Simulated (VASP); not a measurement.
# Ir in VASP: notebook, part 2 of 2

VASP 6.6.1. Earlier steps stand in the parts before.

### Step 3. Single point, PBE

Input file INCAR:

```
SYSTEM = Ir
PREC     = Accurate       ! precision mode
ENCUT    = 520            ! plane-wave cutoff, eV
EDIFF    = 1E-6           ! SCF threshold, eV
ISMEAR   = 0              ! smearing method
SIGMA    = 0.1            ! smearing width, eV
LREAL    = .FALSE.        ! projectors in reciprocal space
LASPH    = .TRUE.         ! aspherical terms in the spheres
NELM     = 60             ! most SCF steps
ALGO     = Fast           ! electronic algorithm
ISIF     = 2              ! what is computed and relaxed
LWAVE    = .FALSE.        ! write WAVECAR
LCHARG   = .FALSE.        ! write CHGCAR
GGA      = PE             ! functional
NBANDS   = 16             ! bands
```

Input file KPOINTS:

```
regular mesh
0
G
  24 24 12
  0 0 0
```

Input file POSCAR:

```
Ir
1.0
    2.7466868860      0.0000000000      0.0000000000
   -1.3733434430      2.3787006195      0.0000000000
    0.0000000000      0.0000000000      4.4580613690
Ir
2
Direct
    0.3333333333      0.6666666667      0.2500000000
    0.6666666667      0.3333333333      0.7500000000
```

Potentials or basis: VASP PAW PBE potentials, release 64 (Ir).

Launch:

```console
> cat potpaw_PBE.64/Ir/POTCAR > POTCAR
> mpirun -np 1 vasp_std > vasp.out
```

OUTCAR:

```text
SYSTEM = Ir
   PREC = Accurate
   ENCUT = 520
   EDIFF = 1E-6
   ISMEAR = 0
   LREAL = .FALSE.
   LASPH = .TRUE.
   NELM = 60
   ISIF = 2
   GGA = PE

 ion  position               nearest neighbor table
   1  0.333  0.667  0.250-   2 2.74   2 2.74   2 2.74   2 2.74   2 2.74   2 2.74
   2  0.667  0.333  0.750-   1 2.74   1 2.74   1 2.74   1 2.74   1 2.74   1 2.74

  LATTYP: Found a hexagonal cell.
 ALAT       =     2.7466868860
 C/A-ratio  =     1.6230686474

  Lattice vectors:

 A1 = (   2.7466868860,   0.0000000000,   0.0000000000)
 A2 = (  -1.3733434430,   2.3787006195,   0.0000000000)
 A3 = (   0.0000000000,   0.0000000000,   4.4580613690)

Analysis of symmetry for initial positions (statically):
=====================================================================
 Subroutine PRICEL returns:
 Original cell was already a primitive cell.

 Routine SETGRP: Setting up the symmetry group for a
 hexagonal supercell.

 Subroutine GETGRP returns: Found 24 space group operations
 (whereof 12 operations were pure point group operations)
 out of a pool of 24 trial point group operations.

The static configuration has the point symmetry D_3d.
 The point group associated with its full space group is D_6h.

Analysis of symmetry for dynamics (positions and initial velocities):
=====================================================================
 Subroutine PRICEL returns:
 Original cell was already a primitive cell.

 Routine SETGRP: Setting up the symmetry group for a
 hexagonal supercell.

 Subroutine GETGRP returns: Found 24 space group operations
 (whereof 12 operations were pure point group operations)
 out of a pool of 24 trial point group operations.

The dynamic configuration has the point symmetry D_3d.
 The point group associated with its full space group is D_6h.

 Subroutine INISYM returns: Found 24 space group operations
 (whereof 12 operations are pure point group operations),
 and found     1 'primitive' translations

[... 112 lines left out ...]
   IMIX   =      4    mixing-type and parameters
     AMIX     =   0.40;   BMIX     =  1.00
     AMIX_MAG =   1.60;   BMIX_MAG =  1.00
  volume/ion in A,a.u.               =      14.56        98.28
  Fermi-wavevector in a.u.,A,eV,Ry     =   1.394443  2.635115 26.456126  1.944470
  Thomas-Fermi vector in A             =   2.517991
   LORBIT       =      0    0 simple, 1 ext, 2 COOP (PROOUT), +10 PAW based schemes
   GGA     = PE    functional components
   LHFCALC =     F    Hartree Fock is set to
   AEXX    =    0.0000 exact exchange contribution
   IVDW    =     0    specifies the selected vdW correction
   LEPSILON=     F    determine dielectric tensor
   LRPA    =     F    only Hartree local field effects (RPA)
 non-spin polarized calculation
 RMM-DIIS sequential band-by-band and
 Gauss-broadening in eV      SIGMA  =   0.10
  energy-cutoff  :      520.00
  volume of cell :       29.13
 maximum number of plane-waves:       798
   NGX = 11   NGY = 11   NGZ = 17

 number of electron      18.0000000 magnetization

 Free energy of the ion-electron system (eV)
  ---------------------------------------------------
  ext. energy  EPLUGINS =         0.00000000
  ---------------------------------------------------
  free energy    TOTEN  =       -17.55611094 eV

  energy without entropy =      -17.54450524  energy(sigma->0) =      -17.55030809

 E-fermi :  10.0331     XC(G=0): -13.8156

 val. band max:       10.0317242762   @ k =   0.3333   0.1667   0.1667
 cond. band min:      10.0337754774   @ k =   0.2917   0.1250   0.0000
 fundamental gap:      0.0020512012
 Fermi energy:        10.0330579544

 k-point     1 :       0.0000    0.0000    0.0000
  band No.  band energies     occupation
      1      -0.9000      2.00000
      2       2.1334      2.00000
      3       6.2318      2.00000
      4       6.3405      2.00000
      5       6.3405      2.00000
      6       6.9676      2.00000
[... 433 lines left out ...]
      3       3.4075      2.00000
      4       6.0555      2.00000
      5       6.5863      2.00000
      6       6.6067      2.00000
[... 8 lines left out ...]
     15      20.5869      0.00000
     16      21.8402      0.00000

 [... further k-points ...]

------------------------ aborting loop because EDIFF is reached ----------------------------------------

  FORCE on cell =-STRESS in cart. coord.  units (eV):
  Direction    XX          YY          ZZ          XY          YZ          ZX
  --------------------------------------------------------------------------------------
  -------------------------------------------------------------------------------------
  Total        0.0828041      0.0828041      0.0900827     -0.0000000      0.0000000      0.0000000
  in kB        4.5547795      4.5547795      4.9551498     -0.0000000      0.0000000      0.0000000
  external PRESSURE =       4.6882362 kB  Pullay stress =       0.0000000 kB

 VOLUME and BASIS-vectors are now :
 -----------------------------------------------------------------------------
  energy-cutoff  :      520.00
  volume of cell :       29.13
      direct lattice vectors                 reciprocal lattice vectors
     2.746686886  0.000000000  0.000000000     0.364074990  0.210198793  0.000000000
    -1.373343443  2.378700620  0.000000000     0.000000000  0.420397587  0.000000000
     0.000000000  0.000000000  4.458061369     0.000000000  0.000000000  0.224312749

 POSITION                                       TOTAL-FORCE (eV/Angst)
 -----------------------------------------------------------------------------------
     -0.00000      1.58580      1.11452        -0.000000     -0.000000      0.000000
      1.37334      0.79290      3.34355         0.000000      0.000000      0.000000
 -----------------------------------------------------------------------------------
    total drift:                               -0.000000      0.000000     -0.000000

  FREE ENERGIE OF THE ION-ELECTRON SYSTEM (eV)
  ---------------------------------------------------
  free  energy   TOTEN  =       -17.5561109365 eV

  energy  without entropy=      -17.5445052392  energy(sigma->0) =      -17.55030809
```

OSZICAR:

```text
N       E                     dE             d eps       ncg     rms          rms(c)
DAV:   1     0.141229546283E+03    0.14123E+03   -0.84487E+03 13664   0.113E+03
DAV:   2    -0.149311076818E+02   -0.15616E+03   -0.14078E+03 13680   0.306E+02
DAV:   3    -0.186217016757E+02   -0.36906E+01   -0.36393E+01 18816   0.556E+01
DAV:   4    -0.186619582396E+02   -0.40257E-01   -0.40247E-01 15416   0.496E+00
DAV:   5    -0.186630875885E+02   -0.11293E-02   -0.11293E-02 19256   0.866E-01    0.204E+01
RMM:   6    -0.177255479894E+02    0.93754E+00   -0.10611E+00 13756   0.114E+01    0.815E+00
RMM:   7    -0.175614868278E+02    0.16406E+00   -0.55447E-01 14262   0.580E+00    0.217E+00
RMM:   8    -0.175640605233E+02   -0.25737E-02   -0.68773E-02 15944   0.274E+00    0.182E+00
RMM:   9    -0.175624700489E+02    0.15905E-02   -0.13734E-02 16232   0.849E-01    0.116E+00
RMM:  10    -0.175557353309E+02    0.67347E-02   -0.16484E-02 14413   0.168E+00    0.549E-01
RMM:  11    -0.175561278115E+02   -0.39248E-03   -0.99177E-04 15078   0.367E-01    0.391E-01
RMM:  12    -0.175561602944E+02   -0.32483E-04   -0.34398E-04 16530   0.121E-01    0.320E-01
RMM:  13    -0.175561466663E+02    0.13628E-04   -0.66438E-05 19017   0.526E-02    0.329E-01
RMM:  14    -0.175561605806E+02   -0.13914E-04   -0.29050E-05 15039   0.481E-02    0.181E-01
RMM:  15    -0.175561208044E+02    0.39776E-04   -0.71933E-05 17314   0.756E-02    0.595E-02
RMM:  16    -0.175561124952E+02    0.83092E-05   -0.20176E-05 16002   0.368E-02    0.267E-02
RMM:  17    -0.175561105564E+02    0.19388E-05   -0.10557E-05 15254   0.266E-02    0.241E-03
RMM:  18    -0.175561109365E+02   -0.38005E-06   -0.21838E-06 10276   0.125E-02
   1 F= -.17556111E+02 E0= -.17550308E+02  d E =-.116057E-01
```

stdout:

```text
POSCAR found type information on POSCAR Ir
 POSCAR found :  1 types and       2 ions
 scaLAPACK will be used
 LDA part: xc-table for (Slater+PW92), standard interpolation
 POSCAR, INCAR and KPOINTS ok, starting setup
 FFT: planning ... GRIDC
 FFT: planning ... GRID_SOFT
 FFT: planning ... GRID
 WAVECAR not read
 entering main loop
```

It took 95 s on 1 thread of Intel Xeon 6975P-C (Granite Rapids), shared host; peak memory 0.28 GiB.

Results:

- Free energy: -17.5561 eV
- Pressure: 0.5 GPa
- Band gap on the k mesh: zero (bands 9 and 10 overlap by 3.18 eV)

Levels at points of the mesh, in eV from the Fermi level:
```csv
k point,band 6,band 7,band 8,band 9,band 10,band 11,band 12,band 13
"(0.00, 0.00, 0.00)",-3.07,-3.07,-2.29,-2.29,-0.76,0.25,0.25,6.80
"(0.50, 0.00, 0.00)",-3.33,-2.88,0.67,0.91,1.07,2.85,4.27,8.08
"(0.00, 0.00, 0.50)",-3.81,-3.81,-3.81,-0.47,-0.47,-0.47,-0.47,13.57
"(0.50, 0.00, 0.50)",-2.05,-0.92,-0.92,0.91,0.91,1.97,1.97,7.42
```

Caveat: spin-orbit coupling is left out, which moves the levels of the heavy elements.

The gap in the log of VASP goes by the Fermi energy; the results here count the filled bands.